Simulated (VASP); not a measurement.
Here is a VASP 6.6.1 calculation.

INCAR

```
PREC     = Accurate       # precision mode
ENCUT    = 600            # plane-wave cutoff, eV
EDIFF    = 1E-7           # SCF threshold, eV
ISMEAR   = 0              # smearing method
SIGMA    = 0.1            # smearing width, eV
LREAL    = False          # projectors in reciprocal space
LASPH    = True           # aspherical terms in the spheres
NELM     = 60             # most SCF steps
ALGO     = Normal         # electronic algorithm
ISIF     = 3              # what is computed and relaxed
LWAVE    = False          # write WAVECAR
LCHARG   = False          # write CHGCAR
GGA      = PE             # functional
IBRION   = 2              # ionic algorithm
NSW      = 90             # ionic steps
EDIFFG   = -0.04          # ionic threshold
```

File KPOINTS:

```
regular mesh
0
Gamma
  4 4 4
```

The input POSCAR:

```
Al3BN2
1.0
    2.5880866138     -4.5528914212      0.0000000000
    2.5880866138      4.5528914212      0.0000000000
   -0.5201266242      0.0000000000      5.2603045738
Al B N
6 2 4
Direct
    0.3951226933      0.3951226933      0.7298311491
    0.6048773067      0.6048773067      0.2701688509
    0.6043078735      0.0043296339      0.7529816275
    0.3956921265      0.9956703661      0.2470183725
    0.0043296339      0.6043078735      0.7529816275
    0.9956703661      0.3956921265      0.2470183725
    0.9750160599      0.9750160599      0.6512493826
    0.0249839401      0.0249839401      0.3487506174
    0.6665959633      0.3334040367      0.5000000000
    0.6599418890      0.3400581110      0.0000000000
    0.3400581110      0.6599418890      0.0000000000
    0.3334040367      0.6665959633      0.5000000000
```

Potentials or basis: VASP PAW PBE potentials, release 64 (Al, B, N).

Launch:

```console
$ cat potpaw_PBE.64/Al/POTCAR potpaw_PBE.64/B/POTCAR potpaw_PBE.64/N/POTCAR > POTCAR
$ mpirun -np 1 vasp_std > vasp.out
```

**Question.** Predict the band gap on the k mesh.

**Answer.** Zero (bands 22 and 23 overlap by 0.17 eV).

**Question.** Predict the relaxed cell.

**Answer.** a = 5.249 Å, b = 5.249 Å, c = 5.301 Å, α = 93.96°, β = 93.96°, γ = 120.61°.

**Question.** Predict the space group after relaxing (to 0.1 Å).

**Answer.** C2/m (No. 12).

**Question.** What does it give for the relaxed volume?

**Answer.** 10.37 Å³/atom.

Forces on the atoms (eV/Å):
```
Al  -0.016  0.000 -0.010
Al   0.016  0.000  0.010
Al  -0.004 -0.001  0.007
Al   0.004  0.001 -0.007
Al  -0.004  0.001  0.007
Al   0.004 -0.001 -0.007
B    0.003  0.000 -0.025
B   -0.003  0.000  0.025
N    0.000 -0.014  0.000
N    0.000 -0.014  0.000
N    0.000  0.014  0.000
N    0.000  0.014  0.000
```

Caveat: semilocal functionals underestimate gaps, and a narrow one can read as zero.

Timing: the PBE cell relaxation behind this (12 atoms in its input) needed 10 min on one MPI rank of Intel Xeon Platinum 8488C (Sapphire Rapids). The host was shared with other jobs.
